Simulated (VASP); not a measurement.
# CaOs (P2/m) in VASP: a series of runs

CaOs is run at these levels: PBE; tasks: single point, relaxation of cell and atoms.

Everything below comes from runs of VASP 6.6.1. Logs are shortened: lines on timing, memory, paths and dates and some standing lists are left out, and cuts for length are marked.

**1. The cell of the first run**

It takes space group P2/m (No. 10, monoclinic). The conventional cell has a = 2.873 Å, b = 4.784 Å, c = 5.920 Å, α = 90.00°, β = 98.43°, γ = 90.00°. Ca (site symmetry 2/m) has 8 Os at 2.77 to 3.35 Å and 6 Ca at 2.87 to 3.47 Å within 3.6 Å. Within 3.8 Å of Ca (site symmetry 2/m) lie 6 Ca at 2.87 to 3.47 Å and 8 Os at 3.17 to 3.51 Å. Os (site symmetry m) has 5 Os at 2.57 to 3.69 Å and 8 Ca at 2.77 to 3.51 Å within 3.7 Å.

**2. Single point, PBE**

INCAR reads:

```
  PREC = Accurate
  ENCUT = 520
  EDIFF = 1E-6
  ISMEAR = 0
  SIGMA = 0.1
  LREAL = False
  LASPH = True
  NELM = 100
  ALGO = Normal
  ISIF = 2
  LWAVE = False
  LCHARG = True
  GGA = PE
  LELF = True
  LVHAR = True
  NBANDS = 26
```

KPOINTS reads:

```
regular mesh
0
Gamma
  6 4 4
```

POSCAR reads:

```
CaOs
1.0
    2.8727552690      0.0000000000      0.0000000000
    0.0000000000      4.7843361853      0.0000000000
   -0.8674310415      0.0000000000      5.8557867982
Ca Os
2 2
Direct
    0.0000000000      0.0000000000      0.0000000000
    0.5000000000      0.0000000000      0.5000000000
    0.2277901211      0.5000000000      0.8077403647
    0.7722098789      0.5000000000      0.1922596353
```

Potentials or basis: VASP PAW PBE potentials, release 64 (Ca_sv, Os).

Command:

```bash
$ cat potpaw_PBE.64/Ca_sv/POTCAR potpaw_PBE.64/Os/POTCAR > POTCAR
$ mpirun -np 1 vasp_std > vasp.out
```

OUTCAR:

```text
PREC = Accurate
   ENCUT = 520
   EDIFF = 1E-6
   ISMEAR = 0
   LREAL = False
   LASPH = True
   NELM = 100
   ISIF = 2
   GGA = PE

 ion  position               nearest neighbor table
   1  0.000  0.000  0.000-   3 2.77   4 2.77   3 2.77   4 2.77   2 3.09   2 3.09
   2  0.500  0.000  0.500-   1 3.09   1 3.09   4 3.17   3 3.17   4 3.17   3 3.17
   3  0.228  0.500  0.808-   4 2.57   1 2.77   1 2.77   4 2.79   2 3.17   2 3.17
   4  0.772  0.500  0.192-   3 2.57   1 2.77   1 2.77   3 2.79   2 3.17   2 3.17

  LATTYP: Found a simple monoclinic cell.
 ALAT       =     2.8727552690
 B/A-ratio  =     1.6654172518
 C/A-ratio  =     2.0606299109
 COS(beta)  =    -0.1465333000

  Lattice vectors:

 A1 = (   2.8727552690,   0.0000000000,   0.0000000000)
 A2 = (   0.0000000000,   4.7843361853,   0.0000000000)
 A3 = (  -0.8674310415,   0.0000000000,   5.8557867982)

Analysis of symmetry for initial positions (statically):
=====================================================================
 Subroutine PRICEL returns:
 Original cell was already a primitive cell.

 Routine SETGRP: Setting up the symmetry group for a
 simple monoclinic supercell.

 Subroutine GETGRP returns: Found  4 space group operations
 (whereof  4 operations were pure point group operations)
 out of a pool of  4 trial point group operations.

The static configuration has the point symmetry C_2h.

Analysis of symmetry for dynamics (positions and initial velocities):
=====================================================================
 Subroutine PRICEL returns:
 Original cell was already a primitive cell.

 Routine SETGRP: Setting up the symmetry group for a
 simple monoclinic supercell.

 Subroutine GETGRP returns: Found  4 space group operations
 (whereof  4 operations were pure point group operations)
 out of a pool of  4 trial point group operations.

The dynamic configuration has the point symmetry C_2h.

 Subroutine INISYM returns: Found  4 space group operations
 (whereof  4 operations are pure point group operations),
 and found     1 'primitive' translations

----------------------------------------------------------------------------------------

                                     Primitive cell

  volume of cell :      80.4833

  direct lattice vectors                    reciprocal lattice vectors
     2.872755269  0.000000000  0.000000000     0.348097873  0.000000000  0.051564531
     0.000000000  4.784336185  0.000000000     0.000000000  0.209015412  0.000000000
    -0.867431042  0.000000000  5.855786798     0.000000000  0.000000000  0.170771245

  length of vectors
     2.872755269  4.784336185  5.919685434     0.351896335  0.209015412  0.170771245

  position of ions in fractional coordinates (direct lattice)
     0.000000000  0.000000000  0.000000000
     0.500000000  0.000000000  0.500000000
     0.227790121  0.500000000  0.807740365
     0.772209879  0.500000000  0.192259635

  ion indices of the primitive-cell ions
   primitive index   ion index
                 1           1
                 2           2
                 3           3
                 4           4

----------------------------------------------------------------------------------------

 KPOINTS: regular mesh

Automatic generation of k-mesh.
 Grid dimensions read from file:
 generate k-points for:    6    4    4

 Generating k-lattice:

  Cartesian coordinates                     Fractional coordinates (reciprocal lattice)
     0.058016312  0.000000000  0.008594089     0.166666667  0.000000000  0.000000000
     0.000000000  0.052253853  0.000000000     0.000000000  0.250000000  0.000000000
     0.000000000  0.000000000  0.042692811     0.000000000  0.000000000  0.250000000

  Length of vectors
     0.058649389  0.052253853  0.042692811

  Shift w.r.t. Gamma in fractional coordinates (k-lattice)
     0.000000000  0.000000000  0.000000000

 Subroutine IBZKPT returns following result:
 ===========================================

 Found     42 irreducible k-points:

 Following reciprocal coordinates:
            Coordinates               Weight
  0.000000  0.000000  0.000000      1.000000
  0.166667  0.000000  0.000000      2.000000
  0.333333  0.000000  0.000000      2.000000
  0.500000  0.000000  0.000000      1.000000
  0.000000  0.250000  0.000000      2.000000
  0.166667  0.250000  0.000000      4.000000
[... 16 lines left out ...]
 -0.333333  0.250000  0.250000      4.000000
 -0.166667  0.250000  0.250000      4.000000
 [... further k-points ...]
   k-points           NKPTS =     42   k-points in BZ     NKDIM =     42   number of bands    NBANDS=     26
   number of dos      NEDOS =    301   number of ions     NIONS =      4
   total plane-waves  NPLWV =  41472
   dimension x,y,z NGX =    24 NGY =   36 NGZ =   48
   dimension x,y,z NGXF=    48 NGYF=   72 NGZF=   96
   ions per type =               2   2
   NGX,Y,Z   is equivalent  to a cutoff of  13.89, 12.51, 13.48 a.u.
   NGXF,Y,Z  is equivalent  to a cutoff of  27.78, 25.02, 26.96 a.u.
 SYSTEM =  unknown system
   PREC   = accura    normal or accurate (medium, high low for compatibility)
   ISTART =      0    job   : 0-new  1-cont  2-samecut
   ICHARG =      2    charge: 1-file 2-atom 10-const
   ISPIN  =      1    spin polarized calculation?
   LNONCOLLINEAR =      F non collinear calculations
   LSORBIT =      F    spin-orbit coupling
   LASPH  =      T    aspherical Exc in radial PAW
   ENCUT  =  520.0 eV  38.22 Ry    6.18 a.u.   5.34  8.90 11.01*2*pi/ulx,y,z
   NELM   =    100;   NELMIN=  2; NELMDL= -5     # of ELM steps
   EDIFF  = 0.1E-05   stopping-criterion for ELM
   LREAL  =      F    real-space projection
   EDIFFG = 0.1E-04   stopping-criterion for IOM
   NSW    =      0    number of steps for IOM
   IBRION =     -1    ionic relax: 0-MD 1-quasi-New 2-CG
   NFREE  =      0    steps in history (QN), initial steepest desc. (CG)
   ISIF   =      2    stress and relaxation
   ISYM   =      2    0-nonsym 1-usesym 2-fastsym
   POTIM  = 0.5000    time-step for ionic-motion
   TEBEG  =    0.0;   TEEND  =   0.0 temperature during run
   PSTRESS=    0.0 pullay stress
   NELECT =      36.0000    total number of electrons
   NUPDOWN=      -1.0000    fix difference up-down
   EMIN   =  10.00;   EMAX   =-10.00  energy-range for DOS
   EFERMI =   0.00;   METHOD = LEGACY
   ISMEAR =     0;   SIGMA  =   0.10  broadening in eV -4-tet -1-fermi 0-gaus
   EFERMI_NEDOS =   21; number of points for ismear=-14 and -15
   IALGO  =     38    algorithm
   IMIX   =      4    mixing-type and parameters
     AMIX     =   0.40;   BMIX     =  1.00
     AMIX_MAG =   1.60;   BMIX_MAG =  1.00
  volume/ion in A,a.u.               =      20.12       135.78
  Fermi-wavevector in a.u.,A,eV,Ry     =   1.252008  2.365952 21.327463  1.567524
  Thomas-Fermi vector in A             =   2.385929
   LORBIT       =      0    0 simple, 1 ext, 2 COOP (PROOUT), +10 PAW based schemes
   GGA     = PE    functional components
   LHFCALC =     F    Hartree Fock is set to
   AEXX    =    0.0000 exact exchange contribution
   IVDW    =     0    specifies the selected vdW correction
   LEPSILON=     F    determine dielectric tensor
   LRPA    =     F    only Hartree local field effects (RPA)
 non-spin polarized calculation
 Gauss-broadening in eV      SIGMA  =   0.10
  energy-cutoff  :      520.00
  volume of cell :       80.48
 maximum number of plane-waves:      2185
 NGX is ok and might be reduce to    24
   NGX = 11   NGY = 17   NGZ = 21

 number of electron      36.0000000 magnetization

 Free energy of the ion-electron system (eV)
  ---------------------------------------------------
  ext. energy  EPLUGINS =         0.00000000
  ---------------------------------------------------
  free energy    TOTEN  =       -23.64733320 eV

  energy without entropy =      -23.63650322  energy(sigma->0) =      -23.64191821

 E-fermi :   5.0297     XC(G=0): -11.1032

 val. band max:        5.0239291468   @ k =   0.1667   0.5000   0.0000
 cond. band min:       5.0385747565   @ k =   0.3333   0.0000   0.5000
 fundamental gap:      0.0146456097
 Fermi energy:         5.0297211596

 k-point     1 :       0.0000    0.0000    0.0000
  band No.  band energies     occupation
      1     -35.6093      2.00000
      2     -34.9805      2.00000
      3     -16.9315      2.00000
      4     -16.4569      2.00000
      5     -16.2291      2.00000
      6     -16.0353      2.00000
[... 18 lines left out ...]
     25       7.5522      0.00000
     26       7.6743      0.00000

 k-point     2 :       0.1667    0.0000    0.0000
  band No.  band energies     occupation
      1     -35.5649      2.00000
      2     -34.9369      2.00000
      3     -16.8524      2.00000
      4     -16.5320      2.00000
      5     -16.4157      2.00000
      6     -15.9946      2.00000
[... 18 lines left out ...]
     25       8.2505      0.00000
     26       8.5271      0.00000

 k-point     3 :       0.3333    0.0000    0.0000
  band No.  band energies     occupation
      1     -35.4745      2.00000
      2     -34.8480      2.00000
      3     -17.1211      2.00000
      4     -16.6606      2.00000
      5     -16.5248      2.00000
      6     -16.3320      2.00000
[... 18 lines left out ...]
     25       8.4818      0.00000
     26       9.6843      0.00000

 k-point     4 :       0.5000    0.0000    0.0000
  band No.  band energies     occupation
      1     -35.4284      2.00000
      2     -34.8027      2.00000
      3     -17.3940      2.00000
      4     -16.8142      2.00000
      5     -16.5519      2.00000
      6     -16.2894      2.00000
[... 18 lines left out ...]
     25       9.0059      0.00000
     26       9.5198      0.00000
[... 496 lines left out ...]
      1     -35.4289      2.00000
      2     -34.8012      2.00000
      3     -17.4053      2.00000
      4     -16.8649      2.00000
      5     -16.5261      2.00000
      6     -16.2941      2.00000
[... 18 lines left out ...]
     25       9.7918      0.00000
     26       9.9602      0.00000

 k-point    23 :      -0.3333    0.2500    0.2500
  band No.  band energies     occupation
      1     -35.4753      2.00000
      2     -34.8460      2.00000
      3     -17.1389      2.00000
      4     -16.7513      2.00000
      5     -16.4614      2.00000
      6     -16.3386      2.00000
[... 18 lines left out ...]
     25       9.5587      0.00000
     26       9.8107      0.00000

 k-point    24 :      -0.1667    0.2500    0.2500
  band No.  band energies     occupation
      1     -35.5642      2.00000
      2     -34.9362      2.00000
      3     -16.8419      2.00000
      4     -16.5321      2.00000
      5     -16.4231      2.00000
      6     -16.0095      2.00000
[... 18 lines left out ...]
     25       8.4943      0.00000
     26       8.9171      0.00000

 [... further k-points ...]

------------------------ aborting loop because EDIFF is reached ----------------------------------------

  FORCE on cell =-STRESS in cart. coord.  units (eV):
  Direction    XX          YY          ZZ          XY          YZ          ZX
  --------------------------------------------------------------------------------------
  -------------------------------------------------------------------------------------
  Total        0.2714563     -0.0204147     -0.2784366      0.0000000      0.0000000      0.4083919
  in kB        5.4038700     -0.4063937     -5.5428270      0.0000000      0.0000000      8.1298419
  external PRESSURE =      -0.1817836 kB  Pullay stress =       0.0000000 kB

 VOLUME and BASIS-vectors are now :
 -----------------------------------------------------------------------------
  energy-cutoff  :      520.00
  volume of cell :       80.48
      direct lattice vectors                 reciprocal lattice vectors
     2.872755269  0.000000000  0.000000000     0.348097873  0.000000000  0.051564531
     0.000000000  4.784336185  0.000000000     0.000000000  0.209015412  0.000000000
    -0.867431042  0.000000000  5.855786798     0.000000000  0.000000000  0.170771245

 POSITION                                       TOTAL-FORCE (eV/Angst)
 -----------------------------------------------------------------------------------
      0.00000      0.00000      0.00000         0.000000      0.000000      0.000000
      1.00266      0.00000      2.92789        -0.000000      0.000000      0.000000
     -0.04627      2.39217      4.72996        -0.098720     -0.000000      0.132830
      2.05160      2.39217      1.12583         0.098720      0.000000     -0.132830
 -----------------------------------------------------------------------------------
    total drift:                                0.000000     -0.000000      0.000000

  FREE ENERGIE OF THE ION-ELECTRON SYSTEM (eV)
  ---------------------------------------------------
  free  energy   TOTEN  =       -23.6473331955 eV

  energy  without entropy=      -23.6365032160  energy(sigma->0) =      -23.64191821
```

Wall time 41 s (1 thread of Intel Xeon 6975P-C (Granite Rapids), shared host); peak memory 0.23 GiB.

Results:

| Item | Value |
| --- | --- |
| Free energy | -23.6473 eV |
| Pressure | 0.0 GPa |
| Largest force | 0.165 eV/Å |
| Band gap on the k mesh | zero (bands 18 and 19 overlap by 0.85 eV) |

Forces in eV/Å, atoms in the order of the input:
```
Ca   0.000  0.000  0.000
Ca   0.000  0.000  0.000
Os  -0.099  0.000  0.133
Os   0.099  0.000 -0.133
```

Stress tensor (GPa, compression positive):
```
 0.54  0.00  0.81
 0.00 -0.04  0.00
 0.81  0.00 -0.55
```

Caveat: the k points lie up to 0.37 Å⁻¹ apart, too coarse for converged energies and pressures of a metal; spin-orbit coupling is left out, which moves the levels of the heavy elements.

(Continued in part 2 of 2.)

The gap in the log of VASP goes by the Fermi energy; the results here count the filled bands.